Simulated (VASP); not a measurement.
Input of a VASP 6.6.1 run:

INCAR

```
SYSTEM = NaSi12O24
ALGO = Normal ; EDIFF = 1E-6
ENCUT = 520 ; GGA = PE
GGA_COMPAT = .False. ; ISIF = 2
ISMEAR = -1 ; LASPH = .True.
LCHARG = .False. ; LREAL = Auto
LWAVE = .False. ; NBANDS = 124
NELECT = 198.0 ; NELM = 120
PREC = Accurate ; SIGMA = 0.02
```

The input KPOINTS:

```
k-points
0
Gamma
  1 1 1
  0 0 0
```

The input POSCAR:

```
NaSi12O24
1.0
   -2.4582790000      4.2578640000      5.4316250000
    4.9165580000      0.0000000000      5.4316250000
    4.9165580000      8.5157280000      0.0000000000
Si O Na
12 24 1
Direct
    0.3529881506      0.9674822427      0.0286909658
   -0.0190999340     -0.0130819636      0.2656055855
    0.0797245584      0.5448951457      0.9656301461
    0.3983847030      0.9424663314      0.5437036170
   -0.0103262759     -0.0159826096      0.7954537625
    0.1317749341      0.5465119506      0.4379449710
    0.9234356147      0.3767093695      0.3110405522
    0.5280792732      0.4842512908      0.5220352592
    0.5396646836      0.1234517871      0.2144362962
    0.9012865808      0.4256091456      0.7830034395
    0.4859824870      0.5288335211     -0.0111379011
    0.5888148742      0.0751300778      0.7161696974
    0.4985304515      1.0142580787      0.1109858297
    0.5366757984      0.3483079772      0.1286921609
    0.1337017530      0.0470544664      0.1114662328
    0.3211143857      0.4504594988      0.9563760864
    0.9416058940      0.1419740660      0.3659076666
    0.9401496298      0.4874894285      0.1302496670
    0.5557376394      1.0178614217      0.5793450322
    0.5912800307      0.3087268733      0.6559991164
    0.1924284274     -0.0005705580      0.6687702949
    0.3618306452      0.4899770550      0.4457956292
    0.9323030825      0.1890556269      0.8574816232
    0.9662732429      0.4934372489      0.5927432094
    0.1001084084      0.4257379083      0.3402236440
    0.0972693305      0.7817309687      0.3438156338
    0.7147483131      0.5177189504      0.3844062291
    0.7724909703      0.9880687148      0.2310358559
    0.4457506490      0.7031872840      0.5694468352
    0.3915054428      0.0841164936      0.3749912009
    0.0374223582      0.4880557446      0.8440336150
    0.0362146671      0.7790846218      0.9191818800
    0.6820390864      0.5537421025      0.8427312765
    0.8151524069      0.9447813146      0.7391959809
    0.4092037508      0.7183041313      0.0728259616
    0.3732249235      0.0900986675      0.8523474486
    0.6102452993      0.6986815872      0.1954100118
```

Potentials or basis: VASP PAW PBE potentials, release 64 (Si, O, Na_pv).

The run is started by

```bash
$ cat potpaw_PBE.64/Si/POTCAR potpaw_PBE.64/O/POTCAR potpaw_PBE.64/Na_pv/POTCAR > POTCAR
$ mpirun -np 1 vasp_gam > vasp.out
```

**Question.** What does it give for the largest force?

**Answer.** 3.817 eV/Å.

Forces on the atoms (eV/Å):
```
Si  -0.561  0.767  1.850
Si   2.203 -1.605 -1.704
Si  -0.832  2.038  1.455
Si   0.472  0.032 -0.858
Si   0.704 -0.559  0.001
Si   0.284 -0.506 -0.079
Si   0.036 -0.761  1.589
Si   3.663 -0.508  0.943
Si  -2.858  0.927  0.367
Si  -1.522 -2.058  0.629
Si  -0.291 -0.586 -0.330
Si  -0.824 -0.559 -0.357
O   -0.732 -1.639 -0.882
O    0.267  1.158  1.225
O    0.946 -1.629  0.476
O    1.216 -0.188  0.849
O    0.044 -0.692 -0.573
O    0.344  0.777 -1.762
O   -0.040  1.743  0.737
O    0.145  0.511  0.290
O   -0.558 -1.165  0.362
O   -0.242  0.084 -0.988
O   -1.457 -0.967 -2.079
O    1.342  2.048 -0.781
O   -0.584  0.662  1.072
O   -1.007  2.345 -1.709
O   -1.612  0.218  0.544
O    0.877  0.218  0.302
O   -0.952 -0.125 -0.269
O    0.478  0.670 -1.354
O   -1.568 -0.654  0.371
O    2.063  0.466  1.517
O    2.247 -0.413 -1.909
O    1.894 -0.238  0.158
O   -1.069 -2.015  0.424
O   -2.029  1.720  0.193
Na  -0.485  0.484  0.277
```

Caveat: the k points lie up to 0.94 Å⁻¹ apart, too coarse for converged energies, forces and pressures; the cell carries a net charge on a neutralising background, which shifts energy and pressure.

Run time: the PBE single point behind this (37 atoms in its input) took 1.9 min of wall time on one MPI rank of Intel Xeon 8481C. The host was shared, so the time is rough.
